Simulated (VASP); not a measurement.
# Si21H8Cl4 in VASP: a series of runs

Si21H8Cl4 is run at these levels: LDA; tasks: single point.

All numbers are computed with VASP 6.6.1; they aren't measurements. Logs are shortened: lines on timing, memory, paths and dates and some standing lists are left out, and cuts for length are marked.

## 1. The cell of the first run

The cell holds a slab with vacuum, 33 atoms: a = 7.679 Å, b = 7.679 Å, c = 19.256 Å, α = 90.00°, β = 90.00°, γ = 90.00°.

## 2. Single point, LDA

Contents of INCAR:

```
SYSTEM = Si21H8Cl4
PREC = Accurate
ENCUT = 400
EDIFF = 1E-6
ISMEAR = -1
SIGMA = 0.02
LREAL = Auto
LASPH = .True.
NELM = 120
ALGO = Normal
ISIF = 2
LWAVE = .False.
LCHARG = .False.
NBANDS = 82
GGA_COMPAT = .False.
NELMDL = -8
```

Contents of KPOINTS:

```
Automatic mesh
0
Gamma
  2 2 1
  0 0 0
```

Contents of POSCAR:

```
Si21H8Cl4
1.0
    7.6791800000      0.0000000000      0.0000000000
    0.0000000000      7.6791800000      0.0000000000
    0.0000000000      0.0000000000     19.2555000000
H Si Cl
8 21 4
Direct
    0.4093920000      0.0000000000      0.0519332000
    0.0906080000      0.0000000000      0.0519332000
    0.9093920000      0.0000000000      0.0519332000
    0.5906080000      0.0000000000      0.0519332000
    0.4093920000      0.5000000000      0.0519332000
    0.0906080000      0.5000000000      0.0519332000
    0.9093920000      0.5000000000      0.0519332000
    0.5906080000      0.5000000000      0.0519332000
    0.2500000000      0.0000000000      0.0968814000
    0.7500000000      0.0000000000      0.0968814000
    0.2500000000      0.5000000000      0.0968814000
    0.7500000000      0.5000000000      0.0968814000
    0.2507735342      0.2506093497      0.1629388684
    0.7516114349      0.2503614472      0.1627517198
    0.2502642701      0.7496150901      0.1684156566
    0.7505292599      0.7497339972      0.1681581751
    0.0010859116      0.2445006625      0.2300127710
    0.5016674107      0.2431476048      0.2289215027
    0.0000341683      0.7541514996      0.2397846919
    0.5009944665      0.7541141070      0.2394339595
   -0.0003299159      0.0112621116      0.3071957166
    0.5017492518      0.0111425889      0.3067528217
   -0.0007515537      0.4935270627      0.3051692429
    0.5020739793      0.4916822614      0.3032189428
    0.2511099691      0.0704065622      0.3722547308
    0.7503227167      0.0664355688      0.3752712682
    0.2508926644      0.3515336808      0.3356834934
    0.7503084086      0.3479500116      0.3366147071
    0.2845664084      0.7030731895      0.5324723131
    0.0586424623      0.8106465610      0.5004453343
    0.3072561660      0.4620421994      0.4894872104
    0.4882680601      0.8513979920      0.5019765320
    0.2841855003      0.6781350607      0.6365684254
```

Potentials or basis: VASP PAW LDA potentials, release 64 (H, Si, Cl).

Started as:

```
$ cat potpaw_LDA.64/H/POTCAR potpaw_LDA.64/Si/POTCAR potpaw_LDA.64/Cl/POTCAR > POTCAR
$ mpirun -np 1 vasp_std > vasp.out
```

OUTCAR:

```text
SYSTEM = Si21H8Cl4
   PREC = Accurate
   ENCUT = 400
   EDIFF = 1E-6
   ISMEAR = -1
   LREAL = Auto
   LASPH = .True.
   NELM = 120
   ISIF = 2
   NELMDL = -8

 ion  position               nearest neighbor table
   1  0.409  0.000  0.052-   9 1.50
   2  0.091  0.000  0.052-   9 1.50
   3  0.909  0.000  0.052-  10 1.50
   4  0.591  0.000  0.052-  10 1.50
   5  0.409  0.500  0.052-  11 1.50
   6  0.091  0.500  0.052-  11 1.50
   7  0.909  0.500  0.052-  12 1.50
   8  0.591  0.500  0.052-  12 1.50
   9  0.250  0.000  0.097-   1 1.50   2 1.50  13 2.31  15 2.37
  10  0.750  0.000  0.097-   3 1.50   4 1.50  14 2.30  16 2.36
  11  0.250  0.500  0.097-   5 1.50   6 1.50  13 2.30  15 2.36
  12  0.750  0.500  0.097-   7 1.50   8 1.50  14 2.30  16 2.36
  13  0.251  0.251  0.163-  11 2.30   9 2.31  18 2.31  17 2.31
  14  0.752  0.250  0.163-  12 2.30  10 2.30  18 2.30  17 2.31
  15  0.250  0.750  0.168-  11 2.36  20 2.36  19 2.36   9 2.37
  16  0.751  0.750  0.168-  20 2.36  12 2.36  19 2.36  10 2.36
  17  0.001  0.245  0.230-  13 2.31  14 2.31  21 2.33  23 2.40  27 2.91  28 2.92
  18  0.502  0.243  0.229-  14 2.30  13 2.31  22 2.33  24 2.39  28 2.93  27 2.94
  19  0.000  0.754  0.240-  16 2.36  15 2.36  21 2.36  23 2.36
  20  0.501  0.754  0.239-  16 2.36  24 2.36  22 2.36  15 2.36
  21  1.000  0.011  0.307-  17 2.33  25 2.35  26 2.36  19 2.36
  22  0.502  0.011  0.307-  18 2.33  25 2.35  26 2.36  20 2.36
  23  0.999  0.494  0.305-  27 2.30  28 2.30  19 2.36  17 2.40
  24  0.502  0.492  0.303-  28 2.29  27 2.30  20 2.36  18 2.39
  25  0.251  0.070  0.372-  27 2.27  22 2.35  21 2.35
  26  0.750  0.066  0.375-  28 2.29  21 2.36  22 2.36
  27  0.251  0.352  0.336-  25 2.27  23 2.30  24 2.30  17 2.91  18 2.94
  28  0.750  0.348  0.337-  26 2.29  24 2.29  23 2.30  17 2.92  18 2.93
  29  0.285  0.703  0.532-  33 2.01  30 2.02  32 2.02  31 2.04
  30  0.059  0.811  0.500-  29 2.02
  31  0.307  0.462  0.489-  29 2.04
  32  0.488  0.851  0.502-  29 2.02
  33  0.284  0.678  0.637-  29 2.01

  LATTYP: Found a simple tetragonal cell.
 ALAT       =     7.6791800000
 C/A-ratio  =     2.5074942898

  Lattice vectors:

 A1 = (   7.6791800000,   0.0000000000,   0.0000000000)
 A2 = (   0.0000000000,   7.6791800000,   0.0000000000)
 A3 = (   0.0000000000,   0.0000000000,  19.2555000000)

Analysis of symmetry for initial positions (statically):
=====================================================================
 Subroutine PRICEL returns:
 Original cell was already a primitive cell.

 Routine SETGRP: Setting up the symmetry group for a
 simple tetragonal supercell.

 Subroutine GETGRP returns: Found  1 space group operations
 (whereof  1 operations were pure point group operations)
 out of a pool of 16 trial point group operations.
[... 163 lines left out ...]
   ISYM   =      2    0-nonsym 1-usesym 2-fastsym
   POTIM  = 0.5000    time-step for ionic-motion
   TEBEG  =    0.0;   TEEND  =   0.0 temperature during run
   PSTRESS=    0.0 pullay stress
   NELECT =     120.0000    total number of electrons
   NUPDOWN=      -1.0000    fix difference up-down
   EMIN   =  10.00;   EMAX   =-10.00  energy-range for DOS
   EFERMI =   0.00;   METHOD = LEGACY
   ISMEAR =    -1;   SIGMA  =   0.02  broadening in eV -4-tet -1-fermi 0-gaus
   EFERMI_NEDOS =   21; number of points for ismear=-14 and -15
   IALGO  =     38    algorithm
   IMIX   =      4    mixing-type and parameters
     AMIX     =   0.40;   BMIX     =  1.00
     AMIX_MAG =   1.60;   BMIX_MAG =  1.00
  volume/ion in A,a.u.               =      34.41       232.20
  Fermi-wavevector in a.u.,A,eV,Ry     =   0.773999  1.462646  8.150903  0.599074
  Thomas-Fermi vector in A             =   1.875962
   LORBIT       =      0    0 simple, 1 ext, 2 COOP (PROOUT), +10 PAW based schemes
   GGA     = CA    functional components
   LHFCALC =     F    Hartree Fock is set to
   AEXX    =    0.0000 exact exchange contribution
   IVDW    =     0    specifies the selected vdW correction
   LEPSILON=     F    determine dielectric tensor
   LRPA    =     F    only Hartree local field effects (RPA)
 non-spin polarized calculation
  energy-cutoff  :      400.00
  volume of cell :     1135.49
 maximum number of plane-waves:     20660
   NGX = 25   NGY = 25   NGZ = 63

 number of electron     119.9999979 magnetization

 Free energy of the ion-electron system (eV)
  ---------------------------------------------------
  ext. energy  EPLUGINS =         0.00000000
  ---------------------------------------------------
  free energy    TOTEN  =      -159.59977733 eV

  energy without entropy =     -159.59977708  energy(sigma->0) =     -159.59977721

 E-fermi :   0.0921     XC(G=0):  -5.4019

 val. band max:       -0.1881111343   @ k =   0.5000   0.5000   0.0000
 cond. band min:       0.3719778981   @ k =   0.0000   0.0000   0.0000
 fundamental gap:      0.5600890324
 Fermi energy:         0.0920916843

 k-point     1 :       0.0000    0.0000    0.0000
  band No.  band energies     occupation
      1     -17.9293      2.00000
      2     -16.7329      2.00000
      3     -16.6915      2.00000
      4     -16.6684      2.00000
      5     -12.0253      2.00000
      6     -10.7369      2.00000
[... 289 lines left out ...]
     71       3.1058      0.00000
     72       3.1939      0.00000
 [bands above 72 left out]

------------------------ aborting loop because EDIFF is reached ----------------------------------------

  FORCE on cell =-STRESS in cart. coord.  units (eV):
  Direction    XX          YY          ZZ          XY          YZ          ZX
  --------------------------------------------------------------------------------------
  -------------------------------------------------------------------------------------
  Total       16.1628859     -4.1711821     -0.4890495     -0.0746043     -0.3826060     -0.2652244
  in kB       22.8057833     -5.8855254     -0.6900473     -0.1052665     -0.5398560     -0.3742309
  external PRESSURE =       5.4100702 kB  Pullay stress =       0.0000000 kB

 VOLUME and BASIS-vectors are now :
 -----------------------------------------------------------------------------
  energy-cutoff  :      400.00
  volume of cell :     1135.49
      direct lattice vectors                 reciprocal lattice vectors
     7.679180000  0.000000000  0.000000000     0.130222237  0.000000000  0.000000000
     0.000000000  7.679180000  0.000000000     0.000000000  0.130222237  0.000000000
     0.000000000  0.000000000 19.255500000     0.000000000  0.000000000  0.051933214

 POSITION                                       TOTAL-FORCE (eV/Angst)
 -----------------------------------------------------------------------------------
      3.14379      0.00000      1.00000        -0.433841     -0.084779     -0.036902
      0.69580      0.00000      1.00000         0.433306     -0.086232     -0.036022
      6.98338      0.00000      1.00000        -0.443306     -0.096859     -0.052362
      4.53539      0.00000      1.00000         0.433494     -0.080217     -0.033876
      3.14379      3.83959      1.00000        -0.473699      0.084117     -0.030718
      0.69580      3.83959      1.00000         0.469480      0.079490     -0.025063
[... 25 lines left out ...]
      3.74950      6.53804      9.66581        -0.078270     -0.095389      0.014843
      2.18231      5.20752     12.25744        -0.002998      0.030140     -0.039173
 -----------------------------------------------------------------------------------
    total drift:                                0.001195      0.000054     -0.001075

  FREE ENERGIE OF THE ION-ELECTRON SYSTEM (eV)
  ---------------------------------------------------
  free  energy   TOTEN  =      -159.5997773347 eV

  energy  without entropy=     -159.5997770825  energy(sigma->0) =     -159.59977721
```

OSZICAR:

```text
N       E                     dE             d eps       ncg     rms          rms(c)
DAV:   1     0.558066313858E+03    0.55807E+03   -0.36690E+04   656   0.911E+02
DAV:   2    -0.854927443540E+02   -0.64356E+03   -0.61588E+03   862   0.190E+02
DAV:   3    -0.163498803646E+03   -0.78006E+02   -0.76903E+02   776   0.651E+01
[... 21 lines left out ...]
DAV:  25    -0.159599734979E+03   -0.49875E-04   -0.49792E-06   784   0.523E-03    0.534E-03
DAV:  26    -0.159599757636E+03   -0.22656E-04   -0.89374E-07   568   0.228E-03    0.454E-03
DAV:  27    -0.159599772386E+03   -0.14750E-04   -0.11339E-06   600   0.207E-03    0.222E-03
DAV:  28    -0.159599777047E+03   -0.46613E-05   -0.44930E-07   528   0.167E-03    0.259E-03
DAV:  29    -0.159599777335E+03   -0.28745E-06   -0.10771E-07   480   0.899E-04
   1 F= -.15959978E+03 E0= -.15959978E+03  d E =-.252212E-06
```

stdout:

```text
POSCAR found type information on POSCAR H SiCl
 POSCAR found :  3 types and      33 ions
 scaLAPACK will be used
 LDA part: xc-table for (Slater(with rela. corr.)+CA(PZ))
 , standard interpolation
 POSCAR, INCAR and KPOINTS ok, starting setup
 FFT: planning ... GRIDC
 FFT: planning ... GRID_SOFT
 FFT: planning ... GRID
 WAVECAR not read
 entering main loop
```

Wall time 14 min (1 thread of Oxide Virtual Turin-like, shared host); peak memory 0.54 GiB.

What came out:

| Item | Value |
| --- | --- |
| Free energy | -159.5998 eV |
| Largest force | 0.486 eV/Å |
| Band gap on the k mesh | 0.56 eV (least direct gap 0.86 eV) |

Forces in eV/Å, atoms in the order of the input:
```
H   -0.434 -0.085 -0.037
H    0.433 -0.086 -0.036
H   -0.443 -0.097 -0.052
H    0.433 -0.080 -0.034
H   -0.474  0.084 -0.031
H    0.469  0.079 -0.025
H   -0.478  0.082 -0.038
H    0.472  0.075 -0.026
Si  -0.012 -0.192  0.092
Si   0.049 -0.194  0.045
Si   0.006  0.234  0.067
Si   0.021  0.236  0.054
Si  -0.006  0.002  0.001
Si   0.008  0.006  0.005
Si   0.000 -0.010 -0.002
Si   0.004 -0.008 -0.001
Si   0.000  0.008 -0.003
Si  -0.012  0.003  0.006
Si  -0.006  0.005  0.003
Si   0.000  0.002  0.000
Si   0.005 -0.008 -0.002
Si  -0.003 -0.008  0.003
Si   0.000  0.021 -0.011
Si   0.001  0.038  0.019
Si  -0.002 -0.037  0.015
Si   0.001 -0.012 -0.008
Si   0.002  0.003  0.010
Si   0.000 -0.020  0.011
Si   0.040 -0.014 -0.055
Cl   0.036 -0.034 -0.001
Cl  -0.030  0.073  0.053
Cl  -0.078 -0.095  0.015
Cl  -0.003  0.030 -0.039
```

Caveat: there is no dipole correction, which matters where the two faces differ.

## 3. Single point, LDA

Contents of INCAR:

```
ALGO = Normal
EDIFF = 1E-6
ENCUT = 400
GGA_COMPAT = F
ISIF = 2
ISMEAR = -1
LASPH = T
LCHARG = F
LREAL = Auto
LWAVE = F
NBANDS = 82
NELM = 120
NELMDL = -8
PREC = Accurate
SIGMA = 0.002
```

Contents of KPOINTS:

```
k-points
0
Gamma
  2 2 1
```

Contents of POSCAR:

```
Si21H8Cl4
1.0
    7.6791800000      0.0000000000      0.0000000000
    0.0000000000      7.6791800000      0.0000000000
    0.0000000000      0.0000000000     19.2555000000
H Si Cl
8 21 4
Direct
    0.4093926695      0.0000000000      0.0519332139
    0.0906086327      0.0000000000      0.0519332139
    0.9093939718      0.0000000000      0.0519332139
    0.5906099349      0.0000000000      0.0519332139
    0.4093926695      0.5000013022      0.0519332139
    0.0906086327      0.5000013022      0.0519332139
    0.9093939718      0.5000013022      0.0519332139
    0.5906099349      0.5000013022      0.0519332139
    0.2500006511      0.0000000000      0.0968814105
    0.7500019533      0.0000000000      0.0968814105
    0.2500006511      0.5000013022      0.0968814105
    0.7500019533      0.5000013022      0.0968814105
    0.2477998953      0.2516935402      0.1628106255
    0.7412119523      0.2533082959      0.1648619875
    0.2457554062      0.7465901307      0.1638648698
    0.7454441750      0.7517208869      0.1720599309
   -0.0005339112      0.2452735839      0.2325984784
    0.5004570801      0.2520711847      0.2292435927
   -0.0016668446      0.7625944437      0.2439666589
    0.5000794356      0.7480486198      0.2404871335
   -0.0085686232      0.0161475574      0.3105242658
    0.5020457913      0.0132956904      0.3065825349
   -0.0058600007      0.5000794356      0.3056944769
    0.5044158361      0.4950789017      0.3083794241
    0.2537380293      0.0726900528      0.3698631560
    0.7406129300      0.0640042296      0.3740281997
    0.2490109621      0.3588403970      0.3403131573
    0.7560182207      0.3501675960      0.3402404508
    0.2876348777      0.7026401256      0.5330840539
    0.0648636964      0.8214809394      0.4999454701
    0.2986647012      0.4510507632      0.4915790294
    0.4833198336      0.8438010308      0.4968917971
    0.2859940775      0.6733922111      0.6356729246
```

Potentials or basis: VASP PAW LDA potentials, release 64 (H, Si, Cl).

Started as:

```
$ cat potpaw_LDA.64/H/POTCAR potpaw_LDA.64/Si/POTCAR potpaw_LDA.64/Cl/POTCAR > POTCAR
$ mpirun -np 1 vasp_std > vasp.out
```

It took 17 min on 1 thread of Oxide Virtual Turin-like, shared host; peak memory 0.55 GiB.

The run converged. Its results:

```
Free energy            : -159.1993 eV
Largest force          : 1.489 eV/Å
Band gap on the k mesh : 0.39 eV (least direct gap 0.72 eV)
```

Forces in eV/Å, atoms in the order of the input:
```
H   -0.421 -0.057 -0.040
H    0.446 -0.051 -0.065
H   -0.426 -0.080  0.021
H    0.450 -0.112 -0.066
H   -0.443  0.088 -0.013
H    0.482  0.061 -0.083
H   -0.467  0.070  0.000
H    0.480  0.111 -0.044
Si  -0.024 -0.029 -0.052
Si  -0.182 -0.037  0.545
Si  -0.176 -0.180 -0.351
Si  -0.010  0.471  0.450
Si  -0.009 -0.058  0.348
Si   1.230 -0.243 -0.567
Si   0.121  0.396  1.430
Si   0.610 -0.154 -0.639
Si  -0.276  0.248 -0.448
Si  -0.804 -0.241  0.677
Si   0.067 -0.233 -0.855
Si  -0.708  0.496 -0.023
Si   0.559 -0.025 -0.047
Si  -0.451 -0.128 -0.897
Si   0.653 -0.308  0.186
Si  -0.054 -0.326 -0.127
Si  -0.429  0.126  0.224
Si   0.455  0.281  0.663
Si  -0.113  0.069 -0.168
Si  -0.510 -0.097 -0.027
Si  -0.918 -0.803 -0.761
Cl   0.214 -0.325  0.181
Cl  -0.069  0.758  0.231
Cl   0.661  0.223 -0.094
Cl   0.061  0.087  0.411
```

Levels at points of the mesh, in eV from the valence-band top:
```
           k point  band 58  band 59  band 60  band 61  band 62  band 63
(0.00, 0.00, 0.00)    -0.75    -0.65    -0.34     0.39     0.63     0.86
(0.50, 0.00, 0.00)    -0.76    -0.32    -0.09     0.90     1.15     1.34
(0.00, 0.50, 0.00)    -0.70    -0.51    -0.25     0.54     0.79     1.29
(0.50, 0.50, 0.00)    -1.31    -0.26     0.00     1.17     1.42     1.50
```

Caveat: there is no dipole correction, which matters where the two faces differ.
